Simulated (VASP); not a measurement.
# Be2CdS3 (P-3m1) in VASP: a series of runs

The runs below take Be2CdS3 through single point, with PBE.

Program: VASP 6.6.1. These are calculated values, not measurements. Logs are shortened: lines on timing, memory, paths and dates and some standing lists are left out, and cuts for length are marked.

### 1 The cell of the first run

Symmetry: P-3m1, No. 164, trigonal system. The conventional cell has a = 3.355 Å, b = 3.355 Å, c = 11.141 Å, α = 90.00°, β = 90.00°, γ = 120.00°. Within 2.8 Å of Be (site symmetry 3m) lie 6 S at 2.08 to 2.76 Å. Cd (site symmetry -3m) has 2 S at 2.83 Å and 6 Cd at 3.36 Å within 3.7 Å. Within 3.6 Å of S (site symmetry -3m) lie 8 S at 2.74 to 3.36 Å and 6 Be at 2.76 Å. S (site symmetry 3m) has 3 Be at 2.08 Å and 1 S at 2.74 Å and 1 Cd at 2.83 Å within 2.9 Å.

The cell was generated, and may not be a known phase.

### 2 Single point, PBE

Input file INCAR:

```
ALGO     = Normal         # electronic algorithm
EDIFF    = 1E-6           # SCF threshold, eV
ENCUT    = 600            # plane-wave cutoff, eV
GGA      = PE             # functional
GGA_COMPAT= F            
ISIF     = 2              # what is computed and relaxed
ISMEAR   = 0              # smearing method
LASPH    = T              # aspherical terms in the spheres
LCHARG   = T              # write CHGCAR
LELF     = T              # ELF
LREAL    = F              # projectors in reciprocal space
LVHAR    = T            
LWAVE    = F              # write WAVECAR
NBANDS   = 26             # bands
NELM     = 120            # most SCF steps
PREC     = Accurate       # precision mode
SIGMA    = 0.15           # smearing width, eV
```

Input file KPOINTS:

```
k-points
0
Gamma
  3 3 2
```

Input file POSCAR:

```
Be2CdS3
1.0
    3.3550652024      0.0000000022      0.0000000000
   -1.6775326032      2.9055716955      0.0000000000
    0.0000000000      0.0000000000     11.1409551205
Be Cd S
2 1 3
Direct
    0.3333333333      0.6666666667      0.1768431084
    0.6666666667      0.3333333333      0.8231568916
    0.0000000000      0.0000000000      0.5000000000
    0.0000000000      0.0000000000      0.0000000000
    0.0000000000      0.0000000000      0.7541098643
    0.0000000000      0.0000000000      0.2458901357
```

Potentials or basis: VASP PAW PBE potentials, release 64 (Be, Cd, S).

Command:

```sh
$ cat potpaw_PBE.64/Be/POTCAR potpaw_PBE.64/Cd/POTCAR potpaw_PBE.64/S/POTCAR > POTCAR
$ mpirun -np 1 vasp_std > vasp.out
```

OUTCAR:

```text
EDIFF = 1E-6
   ENCUT = 600
   GGA = PE
   ISIF = 2
   ISMEAR = 0
   LASPH = T
   LREAL = F
   NELM = 120
   PREC = Accurate

 ion  position               nearest neighbor table
   1  0.333  0.667  0.177-   6 2.08   6 2.08   6 2.08
   2  0.667  0.333  0.823-   5 2.08   5 2.08   5 2.08
   3  0.000  0.000  0.500-   5 2.83   6 2.83
   4  0.000  0.000  0.000-   5 2.74   6 2.74
   5  0.000  0.000  0.754-   2 2.08   2 2.08   2 2.08   4 2.74   3 2.83
   6  0.000  0.000  0.246-   1 2.08   1 2.08   1 2.08   4 2.74   3 2.83

  LATTYP: Found a hexagonal cell.
 ALAT       =     3.3550652024
 C/A-ratio  =     3.3206374387

  Lattice vectors:

 A1 = (   3.3550652024,   0.0000000022,   0.0000000000)
 A2 = (  -1.6775326032,   2.9055716955,   0.0000000000)
 A3 = (   0.0000000000,   0.0000000000,  11.1409551205)

Analysis of symmetry for initial positions (statically):
=====================================================================
 Subroutine PRICEL returns:
 Original cell was already a primitive cell.

 Routine SETGRP: Setting up the symmetry group for a
 hexagonal supercell.

 Subroutine GETGRP returns: Found 12 space group operations
 (whereof 12 operations were pure point group operations)
 out of a pool of 24 trial point group operations.

The static configuration has the point symmetry D_3d.

Analysis of symmetry for dynamics (positions and initial velocities):
=====================================================================
 Subroutine PRICEL returns:
 Original cell was already a primitive cell.

 Routine SETGRP: Setting up the symmetry group for a
 hexagonal supercell.

 Subroutine GETGRP returns: Found 12 space group operations
 (whereof 12 operations were pure point group operations)
 out of a pool of 24 trial point group operations.

The dynamic configuration has the point symmetry D_3d.

 Subroutine INISYM returns: Found 12 space group operations
 (whereof 12 operations are pure point group operations),
 and found     1 'primitive' translations

----------------------------------------------------------------------------------------

                                     Primitive cell

  volume of cell :     108.6063

  direct lattice vectors                    reciprocal lattice vectors
     3.355065202  0.000000002  0.000000000     0.298056800  0.172083174  0.000000000
    -1.677532603  2.905571695  0.000000000    -0.000000000  0.344166348  0.000000000
     0.000000000  0.000000000 11.140955120     0.000000000  0.000000000  0.089758911

  length of vectors
     3.355065202  3.355065202 11.140955120     0.344166348  0.344166348  0.089758911

  position of ions in fractional coordinates (direct lattice)
     0.333333333  0.666666667  0.176843108
     0.666666667  0.333333333  0.823156892
     0.000000000  0.000000000  0.500000000
     0.000000000  0.000000000  0.000000000
     0.000000000  0.000000000  0.754109864
     0.000000000  0.000000000  0.245890136

  ion indices of the primitive-cell ions
   primitive index   ion index
                 1           1
                 2           2
                 3           3
                 4           4
                 5           5
                 6           6

----------------------------------------------------------------------------------------

 KPOINTS: k-points

Automatic generation of k-mesh.
 Grid dimensions read from file:
 generate k-points for:    3    3    2

 Generating k-lattice:

  Cartesian coordinates                     Fractional coordinates (reciprocal lattice)
     0.099352267  0.057361058  0.000000000     0.333333333  0.000000000  0.000000000
    -0.000000000  0.114722116  0.000000000     0.000000000  0.333333333  0.000000000
     0.000000000  0.000000000  0.044879456     0.000000000  0.000000000  0.500000000

  Length of vectors
     0.114722116  0.114722116  0.044879456

  Shift w.r.t. Gamma in fractional coordinates (k-lattice)
     0.000000000  0.000000000  0.000000000

 Subroutine IBZKPT returns following result:
 ===========================================

 Found      6 irreducible k-points:

 Following reciprocal coordinates:
            Coordinates               Weight
  0.000000  0.000000  0.000000      1.000000
  0.333333  0.000000  0.000000      6.000000
  0.333333  0.333333  0.000000      2.000000
  0.000000  0.000000  0.500000      1.000000
  0.333333  0.000000  0.500000      6.000000
  0.333333  0.333333  0.500000      2.000000
   k-points           NKPTS =      6   k-points in BZ     NKDIM =      6   number of bands    NBANDS=     26
   number of dos      NEDOS =    301   number of ions     NIONS =      6
   total plane-waves  NPLWV =  70560
   dimension x,y,z NGX =    28 NGY =   28 NGZ =   90
   dimension x,y,z NGXF=    56 NGYF=   56 NGZF=  180
   ions per type =               2   1   3
   NGX,Y,Z   is equivalent  to a cutoff of  13.87, 13.87, 13.43 a.u.
   NGXF,Y,Z  is equivalent  to a cutoff of  27.75, 27.75, 26.86 a.u.
 SYSTEM =  unknown system
   PREC   = accura    normal or accurate (medium, high low for compatibility)
   ISTART =      0    job   : 0-new  1-cont  2-samecut
   ICHARG =      2    charge: 1-file 2-atom 10-const
   ISPIN  =      1    spin polarized calculation?
   LNONCOLLINEAR =      F non collinear calculations
   LSORBIT =      F    spin-orbit coupling
   LASPH  =      T    aspherical Exc in radial PAW
   ENCUT  =  600.0 eV  44.10 Ry    6.64 a.u.   6.70  6.70 22.25*2*pi/ulx,y,z
   NELM   =    120;   NELMIN=  2; NELMDL= -5     # of ELM steps
   EDIFF  = 0.1E-05   stopping-criterion for ELM
   LREAL  =      F    real-space projection
   EDIFFG = 0.1E-04   stopping-criterion for IOM
   NSW    =      0    number of steps for IOM
   IBRION =     -1    ionic relax: 0-MD 1-quasi-New 2-CG
   NFREE  =      0    steps in history (QN), initial steepest desc. (CG)
   ISIF   =      2    stress and relaxation
   ISYM   =      2    0-nonsym 1-usesym 2-fastsym
   POTIM  = 0.5000    time-step for ionic-motion
   TEBEG  =    0.0;   TEEND  =   0.0 temperature during run
   PSTRESS=    0.0 pullay stress
   NELECT =      34.0000    total number of electrons
   NUPDOWN=      -1.0000    fix difference up-down
   EMIN   =  10.00;   EMAX   =-10.00  energy-range for DOS
   EFERMI =   0.00;   METHOD = LEGACY
   ISMEAR =     0;   SIGMA  =   0.15  broadening in eV -4-tet -1-fermi 0-gaus
   EFERMI_NEDOS =   21; number of points for ismear=-14 and -15
   IALGO  =     38    algorithm
   IMIX   =      4    mixing-type and parameters
     AMIX     =   0.40;   BMIX     =  1.00
     AMIX_MAG =   1.60;   BMIX_MAG =  1.00
  volume/ion in A,a.u.               =      18.10       122.15
  Fermi-wavevector in a.u.,A,eV,Ry     =   1.111602  2.100624 16.812173  1.235660
  Thomas-Fermi vector in A             =   2.248167
   LORBIT       =      0    0 simple, 1 ext, 2 COOP (PROOUT), +10 PAW based schemes
   GGA     = PE    functional components
   LHFCALC =     F    Hartree Fock is set to
   AEXX    =    0.0000 exact exchange contribution
   IVDW    =     0    specifies the selected vdW correction
   LEPSILON=     F    determine dielectric tensor
   LRPA    =     F    only Hartree local field effects (RPA)
 non-spin polarized calculation
 Gauss-broadening in eV      SIGMA  =   0.15
  energy-cutoff  :      600.00
  volume of cell :      108.61
 maximum number of plane-waves:      3645
 NGX is ok and might be reduce to    28

 number of electron      34.0000002 magnetization

 Free energy of the ion-electron system (eV)
  ---------------------------------------------------
  ext. energy  EPLUGINS =         0.00000000
  ---------------------------------------------------
  free energy    TOTEN  =       -21.88147952 eV

  energy without entropy =      -21.85786386  energy(sigma->0) =      -21.86967169

 E-fermi :   3.9287     XC(G=0):  -9.5863

 val. band max:        3.7741187395   @ k =   0.3333   0.0000   0.5000
 cond. band min:       4.3478101652   @ k =   0.3333   0.3333   0.0000
 fundamental gap:      0.5736914257
 Fermi energy:         3.9287081852

 k-point     1 :       0.0000    0.0000    0.0000
  band No.  band energies     occupation
      1     -10.7484      2.00000
      2     -10.3685      2.00000
      3      -8.6091      2.00000
      4      -4.8095      2.00000
      5      -4.6715      2.00000
      6      -4.6715      2.00000
[... 18 lines left out ...]
     25       9.2644      0.00000
     26       9.2644      0.00000

 k-point     2 :       0.3333    0.0000    0.0000
  band No.  band energies     occupation
      1      -9.8417      2.00000
      2      -9.4644      2.00000
      3      -7.7138      2.00000
      4      -4.8814      2.00000
      5      -4.5879      2.00000
      6      -4.4568      2.00000
[... 18 lines left out ...]
     25      10.9635      0.00000
     26      11.0044      0.00000

 k-point     3 :       0.3333    0.3333    0.0000
  band No.  band energies     occupation
      1      -9.2268      2.00000
      2      -8.8470      2.00000
      3      -7.1287      2.00000
      4      -4.5597      2.00000
      5      -4.5597      2.00000
      6      -4.5362      2.00000
[... 18 lines left out ...]
     25      12.1175      0.00000
     26      12.1182      0.00000

 k-point     4 :       0.0000    0.0000    0.5000
  band No.  band energies     occupation
      1     -10.7276      2.00000
      2     -10.4016      2.00000
      3      -8.5828      2.00000
      4      -4.8395      2.00000
      5      -4.6715      2.00000
      6      -4.6715      2.00000
[... 18 lines left out ...]
     25       9.2779      0.00000
     26       9.3163      0.00000

 k-point     5 :       0.3333    0.0000    0.5000
  band No.  band energies     occupation
      1      -9.8187      2.00000
      2      -9.5010      2.00000
      3      -7.6837      2.00000
      4      -4.8837      2.00000
      5      -4.5862      2.00000
      6      -4.5027      2.00000
[... 18 lines left out ...]
     25      10.6494      0.00000
     26      10.9009      0.00000

 k-point     6 :       0.3333    0.3333    0.5000
  band No.  band energies     occupation
      1      -9.2002      2.00000
      2      -8.8896      2.00000
      3      -7.0913      2.00000
      4      -4.5599      2.00000
      5      -4.5599      2.00000
      6      -4.5361      2.00000
[... 18 lines left out ...]
     25      11.3155      0.00000
     26      12.4640      0.00000

------------------------ aborting loop because EDIFF is reached ----------------------------------------

  FORCE on cell =-STRESS in cart. coord.  units (eV):
  Direction    XX          YY          ZZ          XY          YZ          ZX
  --------------------------------------------------------------------------------------
  -------------------------------------------------------------------------------------
  Total       -0.0694046     -0.0694046      0.4245052      0.0000000     -0.0000000      0.0000000
  in kB       -1.0238674     -1.0238674      6.2623687      0.0000000     -0.0000000      0.0000000
  external PRESSURE =       1.4048779 kB  Pullay stress =       0.0000000 kB

 VOLUME and BASIS-vectors are now :
 -----------------------------------------------------------------------------
  energy-cutoff  :      600.00
  volume of cell :      108.61
      direct lattice vectors                 reciprocal lattice vectors
     3.355065202  0.000000002  0.000000000     0.298056800  0.172083174  0.000000000
    -1.677532603  2.905571695  0.000000000    -0.000000000  0.344166348  0.000000000
     0.000000000  0.000000000 11.140955120     0.000000000  0.000000000  0.089758911

 POSITION                                       TOTAL-FORCE (eV/Angst)
 -----------------------------------------------------------------------------------
     -0.00000      1.93705      1.97020         0.000000      0.000000      0.001542
      1.67753      0.96852      9.17075         0.000000      0.000000     -0.001542
      0.00000      0.00000      5.57048         0.000000      0.000000      0.000000
      0.00000      0.00000      0.00000         0.000000      0.000000      0.000000
      0.00000      0.00000      8.40150        -0.000000      0.000000      0.024436
      0.00000      0.00000      2.73945         0.000000     -0.000000     -0.024436
 -----------------------------------------------------------------------------------
    total drift:                               -0.000000      0.000000      0.000000

  FREE ENERGIE OF THE ION-ELECTRON SYSTEM (eV)
  ---------------------------------------------------
  free  energy   TOTEN  =       -21.8814795173 eV

  energy  without entropy=      -21.8578638596  energy(sigma->0) =      -21.86967169
```

Run time: 38 s. Hardware: 1 thread of Intel Xeon (Emerald Rapids), shared host; peak memory 0.24 GiB.

Results:

| Property | Result |
| --- | --- |
| Free energy | -21.8815 eV |
| Pressure | 0.1 GPa |
| Largest force | 0.024 eV/Å |
| Band gap on the k mesh | zero (bands 17 and 18 overlap by 0.79 eV) |

Forces on the atoms (eV/Å):
```
Be   0.000  0.000  0.002
Be   0.000  0.000 -0.002
Cd   0.000  0.000  0.000
S    0.000  0.000  0.000
S    0.000  0.000  0.024
S    0.000  0.000 -0.024
```

Levels at points of the mesh, in eV from the Fermi level:
| k point | band 13 | band 14 | band 15 | band 16 | band 17 | band 18 | band 19 | band 20 |
| --- | --- | --- | --- | --- | --- | --- | --- | --- |
| (0.00, 0.00, 0.00) | -1.67 | -1.51 | -1.51 | -1.19 | 0.63 | 0.63 | 4.19 | 4.22 |
| (0.00, 0.00, 0.50) | -1.65 | -1.52 | -1.52 | 0.62 | 0.63 | 0.63 | 2.95 | 4.62 |

Caveat: the k points lie up to 0.72 Å⁻¹ apart, too coarse for converged energies and pressures of a metal; semilocal functionals underestimate gaps, and a narrow one can read as zero.

### 3 Single point, PBE

This run uses another cell than the first one, of 18.06 Å³/atom.

Input file INCAR:

```
SYSTEM = Be2CdS3
PREC     = Accurate       ! precision mode
ENCUT    = 600            ! plane-wave cutoff, eV
EDIFF    = 1E-6           ! SCF threshold, eV
ISMEAR   = 0              ! smearing method
SIGMA    = 0.15           ! smearing width, eV
LREAL    = .False.        ! projectors in reciprocal space
LASPH    = .True.         ! aspherical terms in the spheres
NELM     = 120            ! most SCF steps
ALGO     = Normal         ! electronic algorithm
ISIF     = 2              ! what is computed and relaxed
LWAVE    = .False.        ! write WAVECAR
LCHARG   = .True.         ! write CHGCAR
GGA      = PE             ! functional
LELF     = .True.         ! ELF
LVHAR    = .True.       
NBANDS   = 26             ! bands
GGA_COMPAT= .False.
```

Input file KPOINTS:

```
Automatic mesh
0
Gamma
  4 4 2
  0 0 0
```

Input file POSCAR:

```
Be2CdS3
1.0
    3.7365157212      0.0000000000      0.0000000000
   -1.8682578606      3.2359175362      0.0000000000
    0.0000000000      0.0000000000      8.9610861191
Be Cd S
2 1 3
Direct
    0.6666666667      0.3333333333      0.6199245981
    0.3333333333      0.6666666667      0.3800754019
    0.0000000000      0.0000000000      0.0000000000
    0.6666666667      0.3333333333      0.8307827600
    0.3333333333      0.6666666667      0.1692172400
    0.0000000000      0.0000000000      0.5000000000
```

Potentials or basis: VASP PAW PBE potentials, release 64 (Be, Cd, S).

Command:

```sh
$ cat potpaw_PBE.64/Be/POTCAR potpaw_PBE.64/Cd/POTCAR potpaw_PBE.64/S/POTCAR > POTCAR
$ mpirun -np 1 vasp_std > vasp.out
```

It took 29 s on 1 thread of Intel Xeon 8481C, shared host; peak memory 0.25 GiB.

Results (log left out):

```yaml
Free_energy: -23.0224 eV
Pressure: 0.4 GPa
Largest_force: 0.101 eV/Å
Band_gap_on_the_k_mesh: 0.36 eV (least direct gap 0.55 eV)
```

Forces on the atoms (eV/Å):
```
Be   0.000  0.000  0.038
Be   0.000  0.000 -0.038
Cd   0.000  0.000  0.000
S    0.000  0.000 -0.101
S    0.000  0.000  0.101
S    0.000  0.000  0.000
```

Stress tensor (GPa, compression positive):
```
0.44 0.00 0.00
0.00 0.44 0.00
0.00 0.00 0.17
```

Levels at points of the mesh, in eV from the valence-band top:
```csv
k point,band 15,band 16,band 17,band 18,band 19,band 20
"(0.00, 0.00, 0.00)",-0.48,-0.26,-0.26,0.46,2.68,2.68
"(0.50, 0.00, 0.00)",-2.21,-1.52,-0.52,0.44,1.42,4.29
"(0.00, 0.00, 0.50)",-0.69,0.00,0.00,0.55,2.56,2.56
"(0.50, 0.00, 0.50)",-1.72,-1.60,-0.19,0.36,2.59,2.98
```

Caveat: the k points lie up to 0.49 Å⁻¹ apart; semilocal functionals underestimate gaps, and a narrow one can read as zero. A k mesh can miss the band edges.

The gap in the log of VASP goes by the Fermi energy; the results here count the filled bands.